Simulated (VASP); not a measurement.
# Al3Si2I (P321) in VASP: relaxation of cell and atoms with PBE

Aim: the relaxation of cell and atoms of Al3Si2I with PBE.

Everything below comes from runs of VASP 6.6.1. Logs are shortened: lines on timing, memory, paths and dates and some standing lists are left out, and cuts for length are marked.

## (1) The cell of the first run

It takes space group P321 (No. 150, trigonal). The conventional cell has a = 5.160 Å, b = 5.160 Å, c = 5.268 Å, α = 90.00°, β = 90.00°, γ = 120.00°. Within 2.8 Å of Al (site symmetry 2) lie 2 Si at 2.09 Å and 1 I at 2.14 Å and 4 Al at 2.69 Å. Si (site symmetry 3) has 3 Al at 2.09 Å within 2.8 Å. Within 2.8 Å of I (site symmetry 32) lie 3 Al at 2.14 Å.

The cell was generated, and may not be a known phase.

## (2) Relaxation of cell and atoms, PBE

File INCAR:

```
PREC     = Accurate       # precision mode
ENCUT    = 500            # plane-wave cutoff, eV
EDIFF    = 1E-7           # SCF threshold, eV
ISMEAR   = 0              # smearing method
SIGMA    = 0.15           # smearing width, eV
LREAL    = F              # projectors in reciprocal space
LASPH    = T              # aspherical terms in the spheres
NELM     = 120            # most SCF steps
ALGO     = Normal         # electronic algorithm
ISIF     = 3              # what is computed and relaxed
LWAVE    = F              # write WAVECAR
LCHARG   = F              # write CHGCAR
GGA      = PE             # functional
IBRION   = 2              # ionic algorithm
NSW      = 36             # ionic steps
EDIFFG   = -0.08          # ionic threshold
GGA_COMPAT= F            
NELMIN   = 4
```

File KPOINTS:

```
Automatic mesh
0
Gamma
  3 3 2
```

File POSCAR:

```
Al3Si2I
1.0
    5.1602740400      0.0000000000      0.0000000000
   -2.5801370200      4.4689284100      0.0000000000
    0.0000000000      0.0000000000      5.2684204100
Al Si I
3 2 1
Direct
    0.5846938400      0.0000000000      0.0000000000
    0.0000000000      0.5846938400      0.0000000000
    0.4153061600      0.4153061600      0.0000000000
    0.3333333300      0.6666666700      0.2642653700
    0.6666666700      0.3333333300      0.7357346300
    0.0000000000      0.0000000000      0.0000000000
```

Potentials or basis: VASP PAW PBE potentials, release 64 (Al, Si, I).

The run is started by

```bash
$ cat potpaw_PBE.64/Al/POTCAR potpaw_PBE.64/Si/POTCAR potpaw_PBE.64/I/POTCAR > POTCAR
$ mpirun -np 1 vasp_std > vasp.out
```

OUTCAR:

```text
PREC = Accurate
   ENCUT = 500
   EDIFF = 1E-7
   ISMEAR = 0
   LREAL = F
   LASPH = T
   NELM = 120
   ISIF = 3
   GGA = PE
   IBRION = 2
   NSW = 36
   EDIFFG = -0.08
   NELMIN = 4

 ion  position               nearest neighbor table
   1  0.585  0.000  0.000-   5 2.09   4 2.09   6 2.14   3 2.69   2 2.69   3 2.69   2 2.69   6 3.02

   2  0.000  0.585  0.000-   4 2.09   5 2.09   6 2.14   3 2.69   3 2.69   1 2.69   1 2.69   6 3.02

   3  0.415  0.415  0.000-   5 2.09   4 2.09   6 2.14   2 2.69   2 2.69   1 2.69   1 2.69   6 3.02

   4  0.333  0.667  0.264-   2 2.09   1 2.09   3 2.09   6 3.29   6 3.29   6 3.29
   5  0.667  0.333  0.736-   1 2.09   2 2.09   3 2.09   6 3.29   6 3.29   6 3.29
   6  0.000  0.000  0.000-   1 2.14   2 2.14   3 2.14   1 3.02   2 3.02   3 3.02   5 3.29   4 3.29
                             4 3.29   5 3.29   4 3.29   5 3.29

  LATTYP: Found a hexagonal cell.
 ALAT       =     5.1602740400
 C/A-ratio  =     1.0209574858

  Lattice vectors:

 A1 = (   5.1602740400,   0.0000000000,   0.0000000000)
 A2 = (  -2.5801370200,   4.4689284100,   0.0000000000)
 A3 = (   0.0000000000,   0.0000000000,   5.2684204100)

Analysis of symmetry for initial positions (statically):
=====================================================================
 Subroutine PRICEL returns:
 Original cell was already a primitive cell.

 Routine SETGRP: Setting up the symmetry group for a
 hexagonal supercell.

 Subroutine GETGRP returns: Found  6 space group operations
 (whereof  6 operations were pure point group operations)
 out of a pool of 24 trial point group operations.

The static configuration has the point symmetry D_3 .

Analysis of symmetry for dynamics (positions and initial velocities):
=====================================================================
 Subroutine PRICEL returns:
 Original cell was already a primitive cell.

 Routine SETGRP: Setting up the symmetry group for a
 hexagonal supercell.

 Subroutine GETGRP returns: Found  6 space group operations
 (whereof  6 operations were pure point group operations)
 out of a pool of 24 trial point group operations.

The dynamic configuration has the point symmetry D_3 .

 Subroutine INISYM returns: Found  6 space group operations
 (whereof  6 operations are pure point group operations),
 and found     1 'primitive' translations

----------------------------------------------------------------------------------------

                                     Primitive cell

  volume of cell :     121.4945

  direct lattice vectors                    reciprocal lattice vectors
     5.160274040  0.000000000  0.000000000     0.193788158  0.111883645  0.000000000
    -2.580137020  4.468928410  0.000000000     0.000000000  0.223767290  0.000000000
     0.000000000  0.000000000  5.268420410     0.000000000  0.000000000  0.189810213

  length of vectors
     5.160274040  5.160274041  5.268420410     0.223767290  0.223767290  0.189810213

  position of ions in fractional coordinates (direct lattice)
     0.584693840  0.000000000  0.000000000
     0.000000000  0.584693840  0.000000000
     0.415306160  0.415306160  0.000000000
     0.333333330  0.666666670  0.264265370
     0.666666670  0.333333330  0.735734630
     0.000000000  0.000000000  0.000000000

  ion indices of the primitive-cell ions
   primitive index   ion index
                 1           1
                 2           2
                 3           3
                 4           4
                 5           5
                 6           6

----------------------------------------------------------------------------------------

 KPOINTS: Automatic mesh

Automatic generation of k-mesh.
 Grid dimensions read from file:
 generate k-points for:    3    3    2

 Generating k-lattice:

  Cartesian coordinates                     Fractional coordinates (reciprocal lattice)
     0.064596053  0.037294548  0.000000000     0.333333333  0.000000000  0.000000000
     0.000000000  0.074589097  0.000000000     0.000000000  0.333333333  0.000000000
     0.000000000  0.000000000  0.094905106     0.000000000  0.000000000  0.500000000

  Length of vectors
     0.074589097  0.074589097  0.094905106

  Shift w.r.t. Gamma in fractional coordinates (k-lattice)
     0.000000000  0.000000000  0.000000000

 Subroutine IBZKPT returns following result:
 ===========================================

 Found      6 irreducible k-points:

 Following reciprocal coordinates:
            Coordinates               Weight
  0.000000  0.000000  0.000000      1.000000
  0.333333  0.000000  0.000000      6.000000
  0.333333  0.333333  0.000000      2.000000
  0.000000  0.000000  0.500000      1.000000
  0.333333  0.000000  0.500000      6.000000
  0.333333  0.333333  0.500000      2.000000
   k-points           NKPTS =      6   k-points in BZ     NKDIM =      6   number of bands    NBANDS=     16
   number of dos      NEDOS =    301   number of ions     NIONS =      6
   total plane-waves  NPLWV =  64000
   dimension x,y,z NGX =    40 NGY =   40 NGZ =   40
   dimension x,y,z NGXF=    80 NGYF=   80 NGZF=   80
   ions per type =               3   2   1
   NGX,Y,Z   is equivalent  to a cutoff of  12.89, 12.89, 12.62 a.u.
   NGXF,Y,Z  is equivalent  to a cutoff of  25.77, 25.77, 25.24 a.u.
 SYSTEM =  unknown system
   PREC   = accura    normal or accurate (medium, high low for compatibility)
   ISTART =      0    job   : 0-new  1-cont  2-samecut
   ICHARG =      2    charge: 1-file 2-atom 10-const
   ISPIN  =      1    spin polarized calculation?
   LNONCOLLINEAR =      F non collinear calculations
   LSORBIT =      F    spin-orbit coupling
   LASPH  =      T    aspherical Exc in radial PAW
   ENCUT  =  500.0 eV  36.75 Ry    6.06 a.u.   9.41  9.41  9.61*2*pi/ulx,y,z
   NELM   =    120;   NELMIN=  4; NELMDL= -5     # of ELM steps
   EDIFF  = 0.1E-06   stopping-criterion for ELM
   LREAL  =      F    real-space projection
   EDIFFG = -.8E-01   stopping-criterion for IOM
   NSW    =     36    number of steps for IOM
   IBRION =      2    ionic relax: 0-MD 1-quasi-New 2-CG
   NFREE  =      1    steps in history (QN), initial steepest desc. (CG)
   ISIF   =      3    stress and relaxation
   ISYM   =      2    0-nonsym 1-usesym 2-fastsym
   POTIM  = 0.5000    time-step for ionic-motion
   TEBEG  =    0.0;   TEEND  =   0.0 temperature during run
   PSTRESS=    0.0 pullay stress
   NELECT =      24.0000    total number of electrons
   NUPDOWN=      -1.0000    fix difference up-down
   EMIN   =  10.00;   EMAX   =-10.00  energy-range for DOS
   EFERMI =   0.00;   METHOD = LEGACY
   ISMEAR =     0;   SIGMA  =   0.15  broadening in eV -4-tet -1-fermi 0-gaus
   EFERMI_NEDOS =   21; number of points for ismear=-14 and -15
   IALGO  =     38    algorithm
   IMIX   =      4    mixing-type and parameters
     AMIX     =   0.40;   BMIX     =  1.00
     AMIX_MAG =   1.60;   BMIX_MAG =  1.00
  volume/ion in A,a.u.               =      20.25       136.65
  Fermi-wavevector in a.u.,A,eV,Ry     =   0.953439  1.801739 12.368328  0.909046
  Thomas-Fermi vector in A             =   2.082094
   LORBIT       =      0    0 simple, 1 ext, 2 COOP (PROOUT), +10 PAW based schemes
   GGA     = PE    functional components
   LHFCALC =     F    Hartree Fock is set to
   AEXX    =    0.0000 exact exchange contribution
   IVDW    =     0    specifies the selected vdW correction
   LEPSILON=     F    determine dielectric tensor
   LRPA    =     F    only Hartree local field effects (RPA)
 conjugate gradient relaxation of ions
 non-spin polarized calculation
 Gauss-broadening in eV      SIGMA  =   0.15
  energy-cutoff  :      500.00
  volume of cell :      121.49
 maximum number of plane-waves:      3103
 NGX is ok and might be reduce to    40

--------------------------------------- Ionic step        1  -------------------------------------------

 number of electron      23.9999999 magnetization

 Free energy of the ion-electron system (eV)
  ---------------------------------------------------
  ext. energy  EPLUGINS =         0.00000000
  ---------------------------------------------------
  free energy    TOTEN  =        -9.76749038 eV

  energy without entropy =       -9.76743369  energy(sigma->0) =       -9.76746204

 E-fermi :   7.0372     XC(G=0):  -9.2107

 val. band max:        6.6746697921   @ k =   0.3333   0.3333   0.0000
 cond. band min:       7.4302794224   @ k =   0.3333   0.0000   0.0000
 fundamental gap:      0.7556096302
 Fermi energy:         7.0371823742

 k-point     1 :       0.0000    0.0000    0.0000
  band No.  band energies     occupation
      1     -10.4289      2.00000
      2      -3.0854      2.00000
      3      -1.9142      2.00000
      4      -1.7269      2.00000
      5      -1.7269      2.00000
      6       1.3642      2.00000
[... 8 lines left out ...]
     15       8.6876      0.00000
     16       8.6876      0.00000
[... 206 lines left out ...]
  FREE ENERGIE OF THE ION-ELECTRON SYSTEM (eV)
  ---------------------------------------------------
  free  energy   TOTEN  =       -20.6324232116 eV

  energy  without entropy=      -20.6250462093  energy(sigma->0) =      -20.62873471

[... ionic steps 4 to 14 ...]

--------------------------------------- Ionic step       15  -------------------------------------------

 number of electron      24.0000000 magnetization

------------------------ aborting loop because EDIFF is reached ----------------------------------------

  FORCE on cell =-STRESS in cart. coord.  units (eV):
  Direction    XX          YY          ZZ          XY          YZ          ZX
  --------------------------------------------------------------------------------------
  -------------------------------------------------------------------------------------
  Total       -0.6090530     -0.6090530     -0.1270430      0.0000000      0.0000000      0.0000000
  in kB       -4.6713377     -4.6713377     -0.9743989      0.0000000      0.0000000      0.0000000
  external PRESSURE =      -3.4390247 kB  Pullay stress =       0.0000000 kB
[... 65 lines left out ...]
  energy  without entropy=      -21.1408037505  energy(sigma->0) =      -21.14080375

--------------------------------------- Ionic step       17  -------------------------------------------

 number of electron      24.0000004 magnetization

 Free energy of the ion-electron system (eV)
  ---------------------------------------------------
  ext. energy  EPLUGINS =         0.00000000
  ---------------------------------------------------
  free energy    TOTEN  =       -21.14297194 eV

  energy without entropy =      -21.14297194  energy(sigma->0) =      -21.14297194

 E-fermi :   2.1889     XC(G=0):  -7.2634

 val. band max:        1.5114664720   @ k =   0.0000   0.0000   0.0000
 cond. band min:       3.1234054735   @ k =   0.3333   0.0000   0.0000
 fundamental gap:      1.6119390014
 Fermi energy:         2.1889112820

 k-point     1 :       0.0000    0.0000    0.0000
  band No.  band energies     occupation
      1     -11.3348      2.00000
      2      -6.2625      2.00000
      3      -4.9541      2.00000
      4      -2.9016      2.00000
      5      -2.9016      2.00000
      6      -1.5515      2.00000
[... 8 lines left out ...]
     15       4.7992      0.00000
     16       4.7992      0.00000
[... 126 lines left out ...]
  FREE ENERGIE OF THE ION-ELECTRON SYSTEM (eV)
  ---------------------------------------------------
  free  energy   TOTEN  =       -21.1429719422 eV

  energy  without entropy=      -21.1429719422  energy(sigma->0) =      -21.14297194

 reached required accuracy - stopping structural energy minimisation
```

Wall time 6.9 min (1 thread of Intel Xeon 8481C, shared host); peak memory 0.25 GiB.

Results:

```yaml
Free_energy: -21.1430 eV
Relaxed_volume: 34.99 Å³/atom
Relaxed_cell: a = 6.585 Å, b = 6.585 Å, c = 5.590 Å, α = 90.00°, β = 90.00°, γ = 120.00°
Space_group_after_relaxing_to_0.1_Å: P321 (No. 150)
Energy_gained_by_relaxing: 1895.9 meV/atom
Ionic_steps: 17
Pressure_after_relaxing: 0.0 GPa
Largest_force_after_relaxing: 0.046 eV/Å
Band_gap_on_the_k_mesh: 1.61 eV (least direct gap 1.81 eV)
```

Forces on the atoms (eV/Å):
```
Al  -0.015  0.000  0.000
Al   0.007 -0.013  0.000
Al   0.007  0.013  0.000
Si   0.000  0.000 -0.046
Si   0.000  0.000  0.046
I    0.000  0.000  0.000
```

The path:
```
step  energy change (eV)  largest force (eV/Å)  pressure (GPa)  volume (Å³)
   1              0.0000                8.4501           58.16       121.49
   2             -6.9893                2.5943           -5.62       298.41
   3            -10.8649                1.4230           -1.13       192.68
   4            -10.8753                1.3526           -0.82       191.05
   5            -10.8832                1.2364           -0.31       188.51
   6            -11.1686                0.7212            0.17       187.95
   7            -11.3083                0.0513            1.08       186.75
   8            -11.3084                0.0897            1.14       186.67
   9            -11.3314                0.2037           -0.08       193.47
  10            -11.3316                0.1813            0.01       192.91
  11            -11.3361                0.1532            0.03       193.78
  12            -11.3472                0.0863            0.08       196.42
  13            -11.3579                0.1039            0.17       201.77
  14            -11.3633                0.0861            0.02       203.70
  15            -11.3695                0.1115           -0.34       208.89
  16            -11.3733                0.0839           -0.21       209.33
  17            -11.3755                0.0462           -0.03       209.92
```

Final structure:
```
Al Si I
1.0
     6.58519    0.00000    0.00000
    -3.29260    5.70294    0.00000
     0.00000    0.00000    5.58958
Al Si I
3 2 1
Direct
  0.56057 0.00000 0.00000
  0.00000 0.56057 0.00000
  0.43943 0.43943 0.00000
  0.33333 0.66667 0.25469
  0.66667 0.33333 0.74531
  0.00000 0.00000 0.00000
```

Caveat: the k points lie up to 0.56 Å⁻¹ apart in the final cell; the volume moved by over 15 % at a fixed basis, so the end points are rough; spin-orbit coupling is left out, which moves the levels of the heavy elements; the relaxation stopped at a loose force limit of 0.08 eV/Å, so its end isn't a converged minimum. A k mesh can miss the band edges.
